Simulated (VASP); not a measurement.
Hf: single point with PBEsol+D3(BJ)

The system is Hf.

```xyz
1
Lattice="4.8206 -2.0964 0.0000 4.8206 2.0964 0.0000 -0.0692 0.0000 3.2072" Properties=species:S:1:pos:R:3 pbc="T T T"
Hf    0.0000    0.0000    0.0000
```

```yaml
Program: VASP 6.6.1
Task: single point
Functional: PBEsol
Dispersion: D3(BJ)
Potentials_or_basis: VASP PAW PBE potentials, release 64 (Hf_pv)
Cutoff: 500 eV
k_mesh: 5 × 5 × 6
Occupations: methfessel-paxton, width 0.02 eV
Spin: no spin polarisation
Dipole_correction: no
Further_INCAR_settings: ALGO = Normal; EDIFF = 1e-06; NBANDS = 11
```

* Pressure: -10.8 GPa
* Band gap on the k mesh: zero (bands 5 and 6 overlap by 0.57 eV)
* Dispersion energy per atom: -0.323 eV

Stress tensor (GPa, compression positive):
```
 -6.66   0.00   0.08
  0.00 -11.60   0.00
  0.08   0.00 -14.19
```

Levels at points of the mesh, in eV from the Fermi level:
| k point | band 2 | band 3 | band 4 | band 5 | band 6 | band 7 | band 8 | band 9 |
| --- | --- | --- | --- | --- | --- | --- | --- | --- |
| (0.00, 0.00, 0.00) | -32.27 | -31.64 | -4.02 | -0.66 | -0.05 | 1.01 | 2.81 | 3.11 |
| (0.00, 0.00, 0.50) | -32.24 | -31.97 | -0.86 | -0.12 | 0.48 | 0.84 | 0.93 | 1.59 |

Run time: 26 s on 1 thread of Intel Xeon 8481C (shared host), peak memory 0.2 GiB.

Caveat: the stress differs along the axes, from -14 to -7 GPa; the PAW data sets were made with another functional, which shifts forces and pressure a little; spin-orbit coupling is left out, which moves the levels of the heavy elements.
